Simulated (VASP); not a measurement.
# Sn (Fd-3m) in VASP: single point with PBE

Aim: the single point of Sn with PBE.

All numbers are computed with VASP 6.6.1; they aren't measurements. Logs are shortened: lines on timing, memory, paths and dates and some standing lists are left out, and cuts for length are marked.

**1. The cell of the first run**

The structure is cubic, space group Fd-3m (No. 227). Conventional cell: a = 6.656 Å, b = 6.656 Å, c = 6.656 Å, α = 90.00°, β = 90.00°, γ = 90.00°. Sn (site symmetry -43m) has 4 Sn at 2.88 Å within 3.8 Å.

This isn't the form of Sn at room conditions, which is tetragonal (white tin).

**2. Single point, PBE**

File INCAR:

```
SYSTEM = Sn
PREC = Accurate ; ENCUT = 500
EDIFF = 1E-6 ; ISMEAR = 0
SIGMA = 0.1 ; LREAL = .False.
LASPH = .True. ; NELM = 120
ALGO = Normal ; ISIF = 2
LWAVE = .False. ; LCHARG = .False.
GGA = PE ; NBANDS = 21
GGA_COMPAT = .False.
```

File KPOINTS:

```
Automatic mesh
0
Gamma
  10 10 10
  0 0 0
```

File POSCAR:

```
Sn
1.0
    0.0000000000      3.3279119105      3.3279119105
    3.3279119105      0.0000000000      3.3279119105
    3.3279119105      3.3279119105      0.0000000000
Sn
2
Direct
    0.0000000000      0.0000000000      0.0000000000
    0.2500000000      0.2500000000      0.2500000000
```

Potentials or basis: VASP PAW PBE potentials, release 64 (Sn_d).

Started as:

```bash
> cat potpaw_PBE.64/Sn_d/POTCAR > POTCAR
> mpirun -np 1 vasp_std > vasp.out
```

OUTCAR:

```text
SYSTEM = Sn
   PREC = Accurate
   ENCUT = 500
   EDIFF = 1E-6
   ISMEAR = 0
   LREAL = .False.
   LASPH = .True.
   NELM = 120
   ISIF = 2
   GGA = PE

 ion  position               nearest neighbor table
   1  0.000  0.000  0.000-   2 2.88   2 2.88   2 2.88   2 2.88
   2  0.250  0.250  0.250-   1 2.88   1 2.88   1 2.88   1 2.88

  LATTYP: Found a face centered cubic cell.
 ALAT       =     6.6558238210

  Lattice vectors:

 A1 = (   0.0000000000,   3.3279119105,   3.3279119105)
 A2 = (   3.3279119105,   0.0000000000,   3.3279119105)
 A3 = (   3.3279119105,   3.3279119105,   0.0000000000)

Analysis of symmetry for initial positions (statically):
=====================================================================
 Subroutine PRICEL returns:
 Original cell was already a primitive cell.

 Routine SETGRP: Setting up the symmetry group for a
 face centered cubic supercell.

 Subroutine GETGRP returns: Found 48 space group operations
 (whereof 24 operations were pure point group operations)
 out of a pool of 48 trial point group operations.

The static configuration has the point symmetry T_d .
 The point group associated with its full space group is O_h .

Analysis of symmetry for dynamics (positions and initial velocities):
=====================================================================
 Subroutine PRICEL returns:
 Original cell was already a primitive cell.

 Routine SETGRP: Setting up the symmetry group for a
 face centered cubic supercell.

 Subroutine GETGRP returns: Found 48 space group operations
 (whereof 24 operations were pure point group operations)
 out of a pool of 48 trial point group operations.

The dynamic configuration has the point symmetry T_d .
 The point group associated with its full space group is O_h .

 Subroutine INISYM returns: Found 48 space group operations
 (whereof 24 operations are pure point group operations),
 and found     1 'primitive' translations

----------------------------------------------------------------------------------------

                                     Primitive cell

  volume of cell :      73.7132

  direct lattice vectors                    reciprocal lattice vectors
     0.000000000  3.327911911  3.327911911    -0.150244361  0.150244361  0.150244361
     3.327911911  0.000000000  3.327911911     0.150244361 -0.150244361  0.150244361
     3.327911911  3.327911911  0.000000000     0.150244361  0.150244361 -0.150244361

  length of vectors
     4.706378158  4.706378158  4.706378158     0.260230868  0.260230868  0.260230868

  position of ions in fractional coordinates (direct lattice)
     0.000000000  0.000000000  0.000000000
     0.250000000  0.250000000  0.250000000

  ion indices of the primitive-cell ions
   primitive index   ion index
                 1           1
                 2           2

----------------------------------------------------------------------------------------

 KPOINTS: Automatic mesh

Automatic generation of k-mesh.
 Grid dimensions read from file:
 generate k-points for:   10   10   10

 Generating k-lattice:

  Cartesian coordinates                     Fractional coordinates (reciprocal lattice)
    -0.015024436  0.015024436  0.015024436     0.100000000  0.000000000  0.000000000
     0.015024436 -0.015024436  0.015024436     0.000000000  0.100000000  0.000000000
     0.015024436  0.015024436 -0.015024436     0.000000000  0.000000000  0.100000000

  Length of vectors
     0.026023087  0.026023087  0.026023087

  Shift w.r.t. Gamma in fractional coordinates (k-lattice)
     0.000000000  0.000000000  0.000000000

 Subroutine IBZKPT returns following result:
 ===========================================

 Found     47 irreducible k-points:

 Following reciprocal coordinates:
            Coordinates               Weight
  0.000000  0.000000  0.000000      1.000000
  0.100000  0.000000  0.000000      8.000000
  0.200000  0.000000  0.000000      8.000000
  0.300000  0.000000  0.000000      8.000000
  0.400000  0.000000  0.000000      8.000000
  0.500000  0.000000  0.000000      4.000000
[... 16 lines left out ...]
  0.300000  0.300000  0.000000      6.000000
  0.400000  0.300000  0.000000     24.000000
 [... further k-points ...]
   k-points           NKPTS =     47   k-points in BZ     NKDIM =     47   number of bands    NBANDS=     21
   number of dos      NEDOS =    301   number of ions     NIONS =      2
   total plane-waves  NPLWV =  46656
   dimension x,y,z NGX =    36 NGY =   36 NGZ =   36
   dimension x,y,z NGXF=    72 NGYF=   72 NGZF=   72
   ions per type =               2
   NGX,Y,Z   is equivalent  to a cutoff of  12.72, 12.72, 12.72 a.u.
   NGXF,Y,Z  is equivalent  to a cutoff of  25.43, 25.43, 25.43 a.u.
 SYSTEM =  Sn
   PREC   = accura    normal or accurate (medium, high low for compatibility)
   ISTART =      0    job   : 0-new  1-cont  2-samecut
   ICHARG =      2    charge: 1-file 2-atom 10-const
   ISPIN  =      1    spin polarized calculation?
   LNONCOLLINEAR =      F non collinear calculations
   LSORBIT =      F    spin-orbit coupling
   LASPH  =      T    aspherical Exc in radial PAW
   ENCUT  =  500.0 eV  36.75 Ry    6.06 a.u.   8.58  8.58  8.58*2*pi/ulx,y,z
   NELM   =    120;   NELMIN=  2; NELMDL= -5     # of ELM steps
   EDIFF  = 0.1E-05   stopping-criterion for ELM
   LREAL  =      F    real-space projection
   EDIFFG = 0.1E-04   stopping-criterion for IOM
   NSW    =      0    number of steps for IOM
   IBRION =     -1    ionic relax: 0-MD 1-quasi-New 2-CG
   NFREE  =      0    steps in history (QN), initial steepest desc. (CG)
   ISIF   =      2    stress and relaxation
   ISYM   =      2    0-nonsym 1-usesym 2-fastsym
   POTIM  = 0.5000    time-step for ionic-motion
   TEBEG  =    0.0;   TEEND  =   0.0 temperature during run
   PSTRESS=    0.0 pullay stress
   NELECT =      28.0000    total number of electrons
   NUPDOWN=      -1.0000    fix difference up-down
   EMIN   =  10.00;   EMAX   =-10.00  energy-range for DOS
   EFERMI =   0.00;   METHOD = LEGACY
   ISMEAR =     0;   SIGMA  =   0.10  broadening in eV -4-tet -1-fermi 0-gaus
   EFERMI_NEDOS =   21; number of points for ismear=-14 and -15
   IALGO  =     38    algorithm
   IMIX   =      4    mixing-type and parameters
     AMIX     =   0.40;   BMIX     =  1.00
     AMIX_MAG =   1.60;   BMIX_MAG =  1.00
  volume/ion in A,a.u.               =      36.86       248.72
  Fermi-wavevector in a.u.,A,eV,Ry     =   1.185620  2.240498 19.125654  1.405696
  Thomas-Fermi vector in A             =   2.321810
   LORBIT       =      0    0 simple, 1 ext, 2 COOP (PROOUT), +10 PAW based schemes
   GGA     = PE    functional components
   LHFCALC =     F    Hartree Fock is set to
   AEXX    =    0.0000 exact exchange contribution
   IVDW    =     0    specifies the selected vdW correction
   LEPSILON=     F    determine dielectric tensor
   LRPA    =     F    only Hartree local field effects (RPA)
 non-spin polarized calculation
 Gauss-broadening in eV      SIGMA  =   0.10
  energy-cutoff  :      500.00
  volume of cell :       73.71
 maximum number of plane-waves:      1893
 NGX is ok and might be reduce to    36

 number of electron      28.0000008 magnetization

 Free energy of the ion-electron system (eV)
  ---------------------------------------------------
  ext. energy  EPLUGINS =         0.00000000
  ---------------------------------------------------
  free energy    TOTEN  =        -7.69144377 eV

  energy without entropy =       -7.68958405  energy(sigma->0) =       -7.69051391

 E-fermi :   4.8187     XC(G=0):  -8.5486

 val. band max:        4.7855870194   @ k =   0.4000   0.0000   0.0000
 cond. band min:       4.9558867721   @ k =   0.0000   0.0000   0.0000
 fundamental gap:      0.1702997527
 Fermi energy:         4.8186927546

 k-point     1 :       0.0000    0.0000    0.0000
  band No.  band energies     occupation
      1     -16.6822      2.00000
      2     -16.6822      2.00000
      3     -16.6822      2.00000
      4     -16.6324      2.00000
      5     -16.6324      2.00000
      6     -16.3803      2.00000
[... 13 lines left out ...]
     20      12.6513      0.00000
     21      12.6513      0.00000

 k-point     2 :       0.1000    0.0000    0.0000
  band No.  band energies     occupation
      1     -16.6882      2.00000
      2     -16.6882      2.00000
      3     -16.6801      2.00000
      4     -16.6241      2.00000
      5     -16.6241      2.00000
      6     -16.3967      2.00000
[... 13 lines left out ...]
     20      12.0275      0.00000
     21      12.0275      0.00000

 k-point     3 :       0.2000    0.0000    0.0000
  band No.  band energies     occupation
      1     -16.6984      2.00000
      2     -16.6984      2.00000
      3     -16.6746      2.00000
      4     -16.6082      2.00000
      5     -16.6082      2.00000
      6     -16.4127      2.00000
[... 13 lines left out ...]
     20      11.6459      0.00000
     21      11.6459      0.00000

 k-point     4 :       0.3000    0.0000    0.0000
  band No.  band energies     occupation
      1     -16.7063      2.00000
      2     -16.7063      2.00000
      3     -16.6675      2.00000
      4     -16.5942      2.00000
      5     -16.5942      2.00000
      6     -16.4248      2.00000
[... 13 lines left out ...]
     20      11.8646      0.00000
     21      11.8646      0.00000

 k-point     5 :       0.4000    0.0000    0.0000
  band No.  band energies     occupation
      1     -16.7106      2.00000
      2     -16.7106      2.00000
      3     -16.6615      2.00000
      4     -16.5858      2.00000
      5     -16.5858      2.00000
      6     -16.4314      2.00000
[... 13 lines left out ...]
     20      12.6594      0.00000
     21      12.6594      0.00000
[... 382 lines left out ...]
     20      12.1740      0.00000
     21      13.5685      0.00000

 k-point    22 :      -0.2000    0.2000    0.0000
  band No.  band energies     occupation
      1     -16.7170      2.00000
      2     -16.7152      2.00000
      3     -16.6489      2.00000
      4     -16.5950      2.00000
      5     -16.5708      2.00000
      6     -16.4515      2.00000
[... 13 lines left out ...]
     20      12.4496      0.00000
     21      12.8717      0.00000

 k-point    23 :       0.3000    0.3000    0.0000
  band No.  band energies     occupation
      1     -16.7113      2.00000
      2     -16.7113      2.00000
      3     -16.6751      2.00000
      4     -16.5790      2.00000
      5     -16.5323      2.00000
      6     -16.5117      2.00000
[... 13 lines left out ...]
     20      13.4288      0.00000
     21      13.6309      0.00000

 k-point    24 :       0.4000    0.3000    0.0000
  band No.  band energies     occupation
      1     -16.7224      2.00000
      2     -16.7170      2.00000
      3     -16.6561      2.00000
      4     -16.5619      2.00000
      5     -16.5325      2.00000
      6     -16.5122      2.00000
[... 13 lines left out ...]
     20      13.8290      0.00000
     21      14.0626      0.00000

 [... further k-points ...]

------------------------ aborting loop because EDIFF is reached ----------------------------------------

  FORCE on cell =-STRESS in cart. coord.  units (eV):
  Direction    XX          YY          ZZ          XY          YZ          ZX
  --------------------------------------------------------------------------------------
  -------------------------------------------------------------------------------------
  Total       -0.0143667     -0.0143667     -0.0143667      0.0000000      0.0000000     -0.0000000
  in kB       -0.3122639     -0.3122639     -0.3122639      0.0000000      0.0000000     -0.0000000
  external PRESSURE =      -0.3122639 kB  Pullay stress =       0.0000000 kB

 VOLUME and BASIS-vectors are now :
 -----------------------------------------------------------------------------
  energy-cutoff  :      500.00
  volume of cell :       73.71
      direct lattice vectors                 reciprocal lattice vectors
     0.000000000  3.327911911  3.327911911    -0.150244361  0.150244361  0.150244361
     3.327911911  0.000000000  3.327911911     0.150244361 -0.150244361  0.150244361
     3.327911911  3.327911911  0.000000000     0.150244361  0.150244361 -0.150244361

 POSITION                                       TOTAL-FORCE (eV/Angst)
 -----------------------------------------------------------------------------------
      0.00000      0.00000      0.00000         0.000000      0.000000      0.000000
      1.66396      1.66396      1.66396        -0.000000     -0.000000     -0.000000
 -----------------------------------------------------------------------------------
    total drift:                                0.000000      0.000000      0.000000

  FREE ENERGIE OF THE ION-ELECTRON SYSTEM (eV)
  ---------------------------------------------------
  free  energy   TOTEN  =        -7.6914437708 eV

  energy  without entropy=       -7.6895840532  energy(sigma->0) =       -7.69051391
```

Run time: 1.7 min. Hardware: 1 thread of Intel Xeon (Emerald Rapids), shared host; peak memory 0.22 GiB.

Results:

* Free energy: -7.6914 eV
* Pressure: 0.0 GPa
* Band gap on the k mesh: zero (bands 14 and 15 overlap by 0.23 eV)

Caveat: spin-orbit coupling is left out, which moves the levels of the heavy elements.

The gap in the log of VASP goes by the Fermi energy; the results here count the filled bands.